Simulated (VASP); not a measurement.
Wanted: the native input for a VASP 6.6.1 run.

| Property | Result |
| --- | --- |
| Task | single point |
| Functional | PBEsol |
| Potentials or basis | VASP PAW PBE potentials, release 64 (K_sv, S) |
| Cutoff | 500 eV |
| k mesh | 6 × 6 × 6 |
| Occupations | fermi-dirac, width 0.05 eV |
| Spin | no spin polarisation |
| Dipole correction | no |
| Further INCAR settings | ALGO = Normal; EDIFF = 1e-06; NBANDS = 19 |

The structure of K2S lies in POSCAR:

```
K2S
1.0
    0.0000000000      3.7314894447      3.7314894447
    3.7314894447      0.0000000000      3.7314894447
    3.7314894447      3.7314894447      0.0000000000
K S
2 1
Direct
    0.2500000000      0.2500000000      0.2500000000
    0.7500000000      0.7500000000      0.7500000000
    0.0000000000      0.0000000000      0.0000000000
```

One way to write it, as run:

INCAR

```
ALGO     = Normal         # electronic algorithm
EDIFF    = 1E-6           # SCF threshold, eV
ENCUT    = 500            # plane-wave cutoff, eV
GGA      = PS             # functional
GGA_COMPAT= F            
ISIF     = 2              # what is computed and relaxed
ISMEAR   = -1             # smearing method
LASPH    = T              # aspherical terms in the spheres
LCHARG   = F              # write CHGCAR
LREAL    = F              # projectors in reciprocal space
LWAVE    = F              # write WAVECAR
NBANDS   = 19             # bands
NELM     = 120            # most SCF steps
PREC     = Accurate       # precision mode
SIGMA    = 0.05           # smearing width, eV
```

KPOINTS

```
k-points
0
Gamma
  6 6 6
```

Potentials or basis: VASP PAW PBE potentials, release 64 (K_sv, S).

The run is started by

```console
$ cat potpaw_PBE.64/K_sv/POTCAR potpaw_PBE.64/S/POTCAR > POTCAR
$ mpirun -np 1 vasp_std > vasp.out
```

It gave:

```json
{"Pressure": "-0.9 GPa", "Band gap on the k mesh": "2.22 eV (least direct gap 2.40 eV)"}
```

Caveat: the PAW data sets were made with another functional, which shifts forces and pressure a little.

Wall time 45 s on 1 thread of Intel(R) Xeon(R) Platinum 8375C CPU @ 2.90GHz (Ice Lake) (shared host), peak memory 0.23 GiB.
